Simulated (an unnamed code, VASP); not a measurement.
# One calculation of Y, two programs

Contents of INCAR:

```
SYSTEM = Y
  ALGO = Normal
  EDIFF = 1E-6
  ENCUT = 520
  GGA = PE
  ISIF = 2
  ISMEAR = -1
  LASPH = .True.
  LCHARG = .False.
  LREAL = .False.
  LWAVE = .False.
  NBANDS = 18
  NELM = 60
  PREC = Accurate
  SIGMA = 0.05
```

Contents of KPOINTS:

```
k-points
0
Gamma
  14 14 7
  0 0 0
```

POSCAR

```
Y
1.0
    3.2990998496      0.0000000000      0.0000000000
   -1.6495499248      2.8571042793      0.0000000000
    0.0000000000      0.0000000000      5.2347854933
Y
2
Direct
    0.3333333333      0.6666666667      0.2500000000
    0.6666666667      0.3333333333      0.7500000000
```

Input for the unnamed code:

```yaml
crystal:
  lattice:
    - [3.2990998496, 0.0, 0.0]
    - [-1.6495499248, 2.8571042793, 0.0]
    - [0.0, 0.0, 5.2347854933]
  atoms:
    - { symbol: "Y", position: [0.3333333333, 0.6666666667, 0.25] }
    - { symbol: "Y", position: [0.6666666667, 0.3333333333, 0.75] }
kpoints:
  mp_grid: { grid: [14, 14, 7] }
scf:
  occupations: { method: fermi_dirac, width: 0.05 }
hamiltonian:
  xc: pbe
  pseudopotentials: { kind: all_electron, lapw: { basis_error: 0.001 } }
output:
  forces: true
  stress: true
  eigenvalues: true
  populations: true
```

Change from the starting cell: volume scaled by 0.75, LAPW.

Alike in both runs: task single point; functional PBE; k mesh 14 × 14 × 7; occupations fermi-dirac, width 0.05 eV; no spin polarisation.

```csv
,VASP,unnamed code
version,VASP 6.6.1,unnamed code
potentials or method,"VASP PAW PBE potentials, release 64 (Y_sv), cutoff 520 eV","all-electron LAPW, scalar-relativistic"
```

```tsv
	VASP	unnamed code	unnamed code less VASP
pressure (GPa)	17.1	17.4	+0.29
```

The unnamed code ran all-electron here, and VASP with PAW potentials.

Run times:

|  | unnamed code | VASP |
| --- | --- | --- |
| wall time | 15 s | not given |
| run on | 1 thread | 1 core |
| processor | Arm Neoverse V2 | Intel Xeon 6975P-C (Granite Rapids) |
| launch command | `dft run input.yaml --threads 1 --pin off --max-ram 2048MiB --backend cpu --events-out ev --progress --plain --runs-dir out` | `mpirun -np 1 vasp_std > vasp.out` |

Each time is that of a single run on a shared host, so it is rough. A time includes anything else that the run computed. The unnamed code was a development build.
